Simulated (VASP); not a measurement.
Set up this calculation in VASP 6.6.1, as the native input.

```yaml
Task: single point
Functional: PBE
Potentials_or_basis: VASP PAW PBE potentials, release 64 (Sm, Be, B)
Cutoff: 690 eV
k_mesh: 6 × 6 × 6
Occupations: gaussian, width 0.1 eV
Spin: no spin polarisation
Dipole_correction: no
Second_try: not_converged
Further_INCAR_settings: ALGO = All; EDIFF = 1e-06; NBANDS = 24
```

The structure of SmBeB4 lies in POSCAR:

```
SmBeB4
1.0
    0.0000000000      3.1145481500      3.1145481500
    3.1145481500      0.0000000000      3.1145481500
    3.1145481500      3.1145481500      0.0000000000
Sm Be B
1 1 4
Direct
    0.2500000000      0.2500000000      0.2500000000
    0.0000000000      0.0000000000      0.0000000000
    0.6258700000      0.6258700000      0.1223900000
    0.6258700000      0.1223900000      0.6258700000
    0.1223900000      0.6258700000      0.6258700000
    0.6258700000      0.6258700000      0.6258700000
```

The cell was generated, and may not be a known phase.

These files were run (other wordings do the same):

INCAR

```
SYSTEM = SmBeB4
  PREC = Accurate
  ENCUT = 690
  EDIFF = 1E-6
  ISMEAR = 0
  SIGMA = 0.1
  LREAL = .FALSE.
  LASPH = .TRUE.
  NELM = 300
  ALGO = All
  ISIF = 2
  LWAVE = .FALSE.
  LCHARG = .TRUE.
  GGA = PE
  LVHAR = .TRUE.
  NBANDS = 24
  GGA_COMPAT = .FALSE.
  LMAXMIX = 6
  ISEARCH = 1
  KPAR = 4
```

KPOINTS

```
Automatic mesh
0
G
  6 6 6
  0 0 0
```

Potentials or basis: VASP PAW PBE potentials, release 64 (Sm, Be, B).

The run is started by

```bash
$ cat potpaw_PBE.64/Sm/POTCAR potpaw_PBE.64/Be/POTCAR potpaw_PBE.64/B/POTCAR > POTCAR
$ mpirun -np 4 vasp_std > vasp.out
```

Results of the run:

| Quantity | Value |
| --- | --- |
| Pressure | -12.4 GPa |
| Largest force | 0.023 eV/Å |
| Band gap on the k mesh | zero (bands 15 and 16 overlap by 0.13 eV) |

Caveat: the cell stands under tension; spin-orbit coupling is left out, which moves the levels of the heavy elements; semilocal functionals describe open f shells poorly, which spoils levels, moments and volumes.

Wall time 8.7 min on 4 MPI ranks on AMD EPYC 7R43 64-Core Processor (Zen 3), on a shared host, peak memory 0.24 GiB a rank.
